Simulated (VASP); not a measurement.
# Mg (P6_3/mmc) in VASP: a series of runs

The runs below take Mg through single point, with PBE+D3(BJ).

Program: VASP 6.6.1. These are calculated values, not measurements. Logs are shortened: lines on timing, memory, paths and dates and some standing lists are left out, and cuts for length are marked.

## 1. The cell of the first run

Symmetry: P6_3/mmc, No. 194, hexagonal system. Conventional cell: a = 3.213 Å, b = 3.213 Å, c = 5.148 Å, α = 90.00°, β = 90.00°, γ = 120.00°. Mg (site symmetry -6m2) has 12 Mg at 3.17 to 3.21 Å within 4.2 Å.

## 2. Single point, PBE+D3(BJ) (23.00 Å³/atom)

Contents of INCAR:

```
PREC = Accurate
ENCUT = 600
EDIFF = 1E-6
ISMEAR = 0
SIGMA = 0.1
LREAL = F
LASPH = T
NELM = 120
ALGO = Normal
ISIF = 2
LWAVE = F
LCHARG = T
GGA = PE
IVDW = 12
LELF = T
LVHAR = T
NBANDS = 9
GGA_COMPAT = F
```

Contents of KPOINTS:

```
regular mesh
0
Gamma
  15 15 8
```

Contents of POSCAR:

```
Mg
1.0
    3.2125484792      0.0000000000      0.0000000000
   -1.6062742396      2.7821485939      0.0000000000
    0.0000000000      0.0000000000      5.1477158736
Mg
2
Direct
    0.3333333333      0.6666666667      0.2500000000
    0.6666666667      0.3333333333      0.7500000000
```

Potentials or basis: VASP PAW PBE potentials, release 64 (Mg).

Started as:

```sh
$ cat potpaw_PBE.64/Mg/POTCAR > POTCAR
$ mpirun -np 1 vasp_std > vasp.out
```

OUTCAR:

```text
PREC = Accurate
   ENCUT = 600
   EDIFF = 1E-6
   ISMEAR = 0
   LREAL = F
   LASPH = T
   NELM = 120
   ISIF = 2
   GGA = PE
   IVDW = 12
 IVDW          = 12

 ion  position               nearest neighbor table
   1  0.333  0.667  0.250-   2 3.17   2 3.17   2 3.17   2 3.17   2 3.17   2 3.17
   2  0.667  0.333  0.750-   1 3.17   1 3.17   1 3.17   1 3.17   1 3.17   1 3.17

  LATTYP: Found a hexagonal cell.
 ALAT       =     3.2125484792
 C/A-ratio  =     1.6023776472

  Lattice vectors:

 A1 = (   3.2125484792,   0.0000000000,   0.0000000000)
 A2 = (  -1.6062742396,   2.7821485939,   0.0000000000)
 A3 = (   0.0000000000,   0.0000000000,   5.1477158736)

Analysis of symmetry for initial positions (statically):
=====================================================================
 Subroutine PRICEL returns:
 Original cell was already a primitive cell.

 Routine SETGRP: Setting up the symmetry group for a
 hexagonal supercell.

 Subroutine GETGRP returns: Found 24 space group operations
 (whereof 12 operations were pure point group operations)
 out of a pool of 24 trial point group operations.

The static configuration has the point symmetry D_3d.
 The point group associated with its full space group is D_6h.

Analysis of symmetry for dynamics (positions and initial velocities):
=====================================================================
 Subroutine PRICEL returns:
 Original cell was already a primitive cell.

 Routine SETGRP: Setting up the symmetry group for a
 hexagonal supercell.

 Subroutine GETGRP returns: Found 24 space group operations
 (whereof 12 operations were pure point group operations)
 out of a pool of 24 trial point group operations.

The dynamic configuration has the point symmetry D_3d.
 The point group associated with its full space group is D_6h.

 Subroutine INISYM returns: Found 24 space group operations
 (whereof 12 operations are pure point group operations),
 and found     1 'primitive' translations

----------------------------------------------------------------------------------------

                                     Primitive cell

  volume of cell :      46.0092

  direct lattice vectors                    reciprocal lattice vectors
     3.212548479  0.000000000  0.000000000     0.311279349  0.179717216  0.000000000
    -1.606274240  2.782148594  0.000000000     0.000000000  0.359434432  0.000000000
     0.000000000  0.000000000  5.147715874     0.000000000  0.000000000  0.194260916

  length of vectors
     3.212548479  3.212548479  5.147715874     0.359434432  0.359434432  0.194260916

  position of ions in fractional coordinates (direct lattice)
     0.333333333  0.666666667  0.250000000
     0.666666667  0.333333333  0.750000000

  ion indices of the primitive-cell ions
   primitive index   ion index
                 1           1
                 2           2

----------------------------------------------------------------------------------------

 KPOINTS: regular mesh

Automatic generation of k-mesh.
 Grid dimensions read from file:
 generate k-points for:   15   15    8

 Generating k-lattice:

  Cartesian coordinates                     Fractional coordinates (reciprocal lattice)
     0.020751957  0.011981148  0.000000000     0.066666667  0.000000000  0.000000000
     0.000000000  0.023962295  0.000000000     0.000000000  0.066666667  0.000000000
     0.000000000  0.000000000  0.024282614     0.000000000  0.000000000  0.125000000

  Length of vectors
     0.023962295  0.023962295  0.024282614

  Shift w.r.t. Gamma in fractional coordinates (k-lattice)
     0.000000000  0.000000000  0.000000000

 Subroutine IBZKPT returns following result:
 ===========================================

 Found    135 irreducible k-points:

 Following reciprocal coordinates:
            Coordinates               Weight
  0.000000  0.000000  0.000000      1.000000
  0.066667  0.000000  0.000000      6.000000
  0.133333  0.000000  0.000000      6.000000
  0.200000  0.000000  0.000000      6.000000
  0.266667  0.000000  0.000000      6.000000
  0.333333  0.000000  0.000000      6.000000
[... 16 lines left out ...]
  0.333333  0.200000  0.000000     12.000000
  0.400000  0.200000  0.000000      6.000000
 [... further k-points ...]
   k-points           NKPTS =    135   k-points in BZ     NKDIM =    135   number of bands    NBANDS=      9
   number of dos      NEDOS =    301   number of ions     NIONS =      2
   total plane-waves  NPLWV =  32928
   dimension x,y,z NGX =    28 NGY =   28 NGZ =   42
   dimension x,y,z NGXF=    56 NGYF=   56 NGZF=   84
   ions per type =               2
   NGX,Y,Z   is equivalent  to a cutoff of  14.49, 14.49, 13.56 a.u.
   NGXF,Y,Z  is equivalent  to a cutoff of  28.98, 28.98, 27.13 a.u.
 SYSTEM =  unknown system
   PREC   = accura    normal or accurate (medium, high low for compatibility)
   ISTART =      0    job   : 0-new  1-cont  2-samecut
   ICHARG =      2    charge: 1-file 2-atom 10-const
   ISPIN  =      1    spin polarized calculation?
   LNONCOLLINEAR =      F non collinear calculations
   LSORBIT =      F    spin-orbit coupling
   LASPH  =      T    aspherical Exc in radial PAW
   ENCUT  =  600.0 eV  44.10 Ry    6.64 a.u.   6.42  6.42 10.28*2*pi/ulx,y,z
   NELM   =    120;   NELMIN=  2; NELMDL= -5     # of ELM steps
   EDIFF  = 0.1E-05   stopping-criterion for ELM
   LREAL  =      F    real-space projection
   EDIFFG = 0.1E-04   stopping-criterion for IOM
   NSW    =      0    number of steps for IOM
   IBRION =     -1    ionic relax: 0-MD 1-quasi-New 2-CG
   NFREE  =      0    steps in history (QN), initial steepest desc. (CG)
   ISIF   =      2    stress and relaxation
   ISYM   =      2    0-nonsym 1-usesym 2-fastsym
   POTIM  = 0.5000    time-step for ionic-motion
   TEBEG  =    0.0;   TEEND  =   0.0 temperature during run
   PSTRESS=    0.0 pullay stress
   NELECT =       4.0000    total number of electrons
   NUPDOWN=      -1.0000    fix difference up-down
   EMIN   =  10.00;   EMAX   =-10.00  energy-range for DOS
   EFERMI =   0.00;   METHOD = LEGACY
   ISMEAR =     0;   SIGMA  =   0.10  broadening in eV -4-tet -1-fermi 0-gaus
   EFERMI_NEDOS =   21; number of points for ismear=-14 and -15
   IALGO  =     38    algorithm
   IMIX   =      4    mixing-type and parameters
     AMIX     =   0.40;   BMIX     =  1.00
     AMIX_MAG =   1.60;   BMIX_MAG =  1.00
  volume/ion in A,a.u.               =      23.00       155.24
  Fermi-wavevector in a.u.,A,eV,Ry     =   0.725237  1.370499  7.156239  0.525969
  Thomas-Fermi vector in A             =   1.815908
   LORBIT       =      0    0 simple, 1 ext, 2 COOP (PROOUT), +10 PAW based schemes
   GGA     = PE    functional components
   LHFCALC =     F    Hartree Fock is set to
   AEXX    =    0.0000 exact exchange contribution
   IVDW    =    12    specifies the selected vdW correction
   LEPSILON=     F    determine dielectric tensor
   LRPA    =     F    only Hartree local field effects (RPA)
 non-spin polarized calculation
 Gauss-broadening in eV      SIGMA  =   0.10
  energy-cutoff  :      600.00
  volume of cell :       46.01
 maximum number of plane-waves:      1558
 NGX is ok and might be reduce to    28

 number of electron       4.0000000 magnetization

 Free energy of the ion-electron system (eV)
  ---------------------------------------------------
  ext. energy  EPLUGINS =         0.00000000
  ---------------------------------------------------
  free energy    TOTEN  =        -3.01491184 eV

  energy without entropy =       -3.01004977  energy(sigma->0) =       -3.01248081

 E-fermi :   2.6206     XC(G=0):  -8.4846

 val. band max:        2.6085255657   @ k =   0.3333   0.1333   0.1250
 cond. band min:       2.6394990444   @ k =   0.2667   0.2667   0.2500
 fundamental gap:      0.0309734788
 Fermi energy:         2.6206404264

 k-point     1 :       0.0000    0.0000    0.0000
  band No.  band energies     occupation
      1      -4.3001      2.00000
      2       1.0106      2.00000
      3       1.5029      2.00000
      4      13.4114      0.00000
      5      13.4114      0.00000
      6      13.4895      0.00000
      7      13.4895      0.00000
      8      14.4971      0.00000
      9      15.8857      0.00000

 k-point     2 :       0.0667    0.0000    0.0000
  band No.  band energies     occupation
      1      -4.2135      2.00000
      2       1.0896      2.00000
      3       1.5871      2.00000
      4      11.6582      0.00000
      5      12.4321      0.00000
      6      13.2547      0.00000
      7      14.5956      0.00000
      8      15.3204      0.00000
      9      16.3376      0.00000

 k-point     3 :       0.1333    0.0000    0.0000
  band No.  band energies     occupation
      1      -3.9541      2.00000
      2       1.3269      2.00000
      3       1.8374      2.00000
      4       9.6324      0.00000
      5      11.5580      0.00000
      6      12.3288      0.00000
      7      14.3916      0.00000
      8      15.0649      0.00000
      9      15.7229      0.00000

 k-point     4 :       0.2000    0.0000    0.0000
  band No.  band energies     occupation
      1      -3.5233      2.00000
      2       1.7225      2.00000
      3       2.2464      2.00000
      4       7.6954      0.00000
      5      10.8300      0.00000
      6      11.3480      0.00000
      7      12.4628      0.00000
      8      13.7241      0.00000
      9      15.4237      0.00000
[... 205 lines left out ...]
 k-point    22 :       0.2667    0.2000    0.0000
  band No.  band energies     occupation
      1      -1.1465      2.00000
      2       3.5177      0.00000
      3       3.9413      0.00000
      4       4.4698      0.00000
      5       5.5994      0.00000
      6       8.6934      0.00000
      7       9.7053      0.00000
      8      10.0477      0.00000
      9      11.1523      0.00000

 k-point    23 :       0.3333    0.2000    0.0000
  band No.  band energies     occupation
      1      -0.1471      2.00000
      2       2.2774      2.00000
      3       4.4924      0.00000
      4       4.8881      0.00000
      5       5.9874      0.00000
      6       7.3006      0.00000
      7       8.4898      0.00000
      8       9.7689      0.00000
      9      10.8738      0.00000

 k-point    24 :       0.4000    0.2000    0.0000
  band No.  band energies     occupation
      1       0.9990      2.00000
      2       1.0036      2.00000
      3       4.4883      0.00000
      4       5.8221      0.00000
      5       6.2126      0.00000
      6       6.4724      0.00000
      7       7.7802      0.00000
      8       9.6811      0.00000
      9      10.7870      0.00000

 [... further k-points ...]

------------------------ aborting loop because EDIFF is reached ----------------------------------------

 Edisp (eV)   -0.56578

 E8    (eV) :    -0.2481

  FORCE on cell =-STRESS in cart. coord.  units (eV):
  Direction    XX          YY          ZZ          XY          YZ          ZX
  --------------------------------------------------------------------------------------
  -------------------------------------------------------------------------------------
  Total      -0.62537    -0.62537    -0.63798    -0.00000     0.00000     0.00000
  in kB     -21.77720   -21.77720   -22.21653    -0.00000     0.00000     0.00000
  external pressure =      -21.92 kB  Pullay stress =        0.00 kB

 VOLUME and BASIS-vectors are now :
 -----------------------------------------------------------------------------
  energy-cutoff  :      600.00
  volume of cell :       46.01
      direct lattice vectors                 reciprocal lattice vectors
     3.212548479  0.000000000  0.000000000     0.311279349  0.179717216  0.000000000
    -1.606274240  2.782148594  0.000000000     0.000000000  0.359434432  0.000000000
     0.000000000  0.000000000  5.147715874     0.000000000  0.000000000  0.194260916

 POSITION                                       TOTAL-FORCE (eV/Angst)
 -----------------------------------------------------------------------------------
     -0.00000      1.85477      1.28693        -0.000000     -0.000000      0.000000
      1.60627      0.92738      3.86079         0.000000      0.000000      0.000000
 -----------------------------------------------------------------------------------
    total drift:                                0.000000     -0.000000      0.000000

  FREE ENERGIE OF THE ION-ELECTRON SYSTEM (eV)
  ---------------------------------------------------
  free  energy   TOTEN  =        -3.5806948781 eV

  energy  without entropy=       -3.5758328056  energy(sigma->0) =       -3.57826384
```

Wall time 37 s (1 thread of Intel Xeon (Emerald Rapids), shared host); peak memory 0.22 GiB.

Results:

```yaml
Free_energy: -3.5807 eV
Pressure: -2.2 GPa
Band_gap_on_the_k_mesh: zero (bands 2 and 3 overlap by 2.01 eV)
Dispersion_energy_per_atom: -0.283 eV
```

Levels at points of the mesh, in eV from the Fermi level:
```tsv
k point	band 1	band 2	band 3	band 4	band 5	band 6
(0.00, 0.00, 0.00)	-6.92	-1.61	-1.12	10.79	10.79	10.87
(0.00, 0.00, 0.50)	-5.51	-5.51	5.23	5.23	11.55	11.55
```

## 3. Single point, PBE+D3(BJ) (21.05 Å³/atom)

This run uses another cell than the first one, of 21.05 Å³/atom.

Contents of INCAR:

```
SYSTEM = Mg
ALGO     = Normal         ! electronic algorithm
EDIFF    = 1E-6           ! SCF threshold, eV
ENCUT    = 600            ! plane-wave cutoff, eV
GGA      = PE             ! functional
GGA_COMPAT= .FALSE.      
ISIF     = 2              ! what is computed and relaxed
ISMEAR   = 0              ! smearing method
IVDW     = 12             ! dispersion correction
LASPH    = .TRUE.         ! aspherical terms in the spheres
LCHARG   = .FALSE.        ! write CHGCAR
LREAL    = .FALSE.        ! projectors in reciprocal space
LWAVE    = .FALSE.        ! write WAVECAR
NBANDS   = 9              ! bands
NELM     = 120            ! most SCF steps
PREC     = Accurate       ! precision mode
SIGMA    = 0.1            ! smearing width, eV
```

Contents of KPOINTS:

```
k-points
0
G
  15 15 8
  0 0 0
```

Contents of POSCAR:

```
Mg
1.0
    3.1189253468      0.0000000000      0.0000000000
   -1.5594626734      2.7010685829      0.0000000000
    0.0000000000      0.0000000000      4.9976962591
Mg
2
Direct
    0.3333333333      0.6666666667      0.2500000000
    0.6666666667      0.3333333333      0.7500000000
```

Potentials or basis: VASP PAW PBE potentials, release 64 (Mg).

Started as:

```sh
$ cat potpaw_PBE.64/Mg/POTCAR > POTCAR
$ mpirun -np 1 vasp_std > vasp.out
```

It took 39 s on 1 thread of AMD EPYC (Zen 3), shared host; peak memory 0.2 GiB.

Results (log left out):

```
Free energy                : -3.5962 eV
Pressure                   : 1.2 GPa
Band gap on the k mesh     : zero (bands 2 and 3 overlap by 2.02 eV)
Dispersion energy per atom : -0.309 eV
```

Levels at points of the mesh, in eV from the Fermi level:
| k point | band 1 | band 2 | band 3 | band 4 | band 5 |
| --- | --- | --- | --- | --- | --- |
| (0.00, 0.00, 0.00) | -7.31 | -1.75 | -1.11 | 11.31 | 11.31 |
| (0.00, 0.00, 0.50) | -5.81 | -5.81 | 5.51 | 5.51 | 12.08 |

## 4. Single point, PBE+D3(BJ)

This run uses another cell than the first one, of 23.24 Å³/atom.

Contents of INCAR:

```
SYSTEM = Mg
PREC     = Accurate       ! precision mode
ENCUT    = 600            ! plane-wave cutoff, eV
EDIFF    = 1E-6           ! SCF threshold, eV
ISMEAR   = 0              ! smearing method
SIGMA    = 0.1            ! smearing width, eV
LREAL    = .False.        ! projectors in reciprocal space
LASPH    = .True.         ! aspherical terms in the spheres
NELM     = 120            ! most SCF steps
ALGO     = Normal         ! electronic algorithm
ISIF     = 2              ! what is computed and relaxed
LWAVE    = .False.        ! write WAVECAR
LCHARG   = .False.        ! write CHGCAR
GGA      = PE             ! functional
IVDW     = 12             ! dispersion correction
NBANDS   = 9              ! bands
GGA_COMPAT= .False.
```

Contents of KPOINTS:

```
Automatic mesh
0
Gamma
  6 6 4
  0 0 0
```

Contents of POSCAR:

```
Mg
1.0
    3.2093000000      0.0000000000      0.0000000000
   -1.6046500000      2.7793353284      0.0000000000
    0.0000000000      0.0000000000      5.2103000000
Mg
2
Direct
    0.3333333333      0.6666666667      0.2500000000
    0.6666666667      0.3333333333      0.7500000000
```

Started as:

```sh
$ cat potpaw_PBE.64/Mg/POTCAR > POTCAR
$ mpirun -np 1 vasp_std > vasp.out
```

Wall time 9 s (1 thread of Intel Xeon 8481C, shared host); peak memory 0.18 GiB.

The run converged. Its results:

| Item | Value |
| --- | --- |
| Free energy | -3.5094 eV |
| Pressure | -2.5 GPa |
| Band gap on the k mesh | zero (bands 2 and 3 overlap by 1.57 eV) |
| Dispersion energy per atom | -0.280 eV |

Stress tensor (GPa, compression positive):
```
-2.48  0.00  0.00
 0.00 -2.48  0.00
 0.00  0.00 -2.40
```

Levels at points of the mesh, in eV from the Fermi level:
| k point | band 1 | band 2 | band 3 | band 4 | band 5 | band 6 | band 7 |
| --- | --- | --- | --- | --- | --- | --- | --- |
| (0.00, 0.00, 0.00) | -6.74 | -1.52 | -1.10 | 11.01 | 11.01 | 11.10 | 11.10 |
| (0.50, 0.00, 0.00) | -1.98 | -1.98 | 2.78 | 3.16 | 3.38 | 3.80 | 6.95 |
| (0.00, 0.00, 0.50) | -5.36 | -5.36 | 5.14 | 5.14 | 11.75 | 11.75 | 11.75 |
| (0.50, 0.00, 0.50) | -0.95 | -0.95 | -0.31 | -0.31 | 8.12 | 8.12 | 8.13 |

Caveat: the k points lie up to 0.38 Å⁻¹ apart, too coarse for converged energies and pressures of a metal.

## 5. The runs side by side

```csv
cell,k mesh,gap on the mesh (eV),pressure (GPa)
"a = 3.213, b = 3.213, c = 5.148 Å, angles 90.0, 90.0, 120.0°, 2 atoms",15 × 15 × 8,none,-2.2
"a = 3.119, b = 3.119, c = 4.998 Å, angles 90.0, 90.0, 120.0°, 2 atoms",15 × 15 × 8,none,1.2
"a = 3.209, b = 3.209, c = 5.210 Å, angles 90.0, 90.0, 120.0°, 2 atoms",6 × 6 × 4,none,-2.5
```

Alike in all rows: task single point; level PBE+D3(BJ); potentials or basis VASP PAW PBE potentials, release 64 (Mg); no spin polarisation; cutoff (eV) 600; smearing gaussian 0.1 eV.

Caveats: some runs use coarse meshes.

Absolute energies hang on the potentials; compare differences alone.

The gap in the log of VASP goes by the Fermi energy; the results here count the filled bands.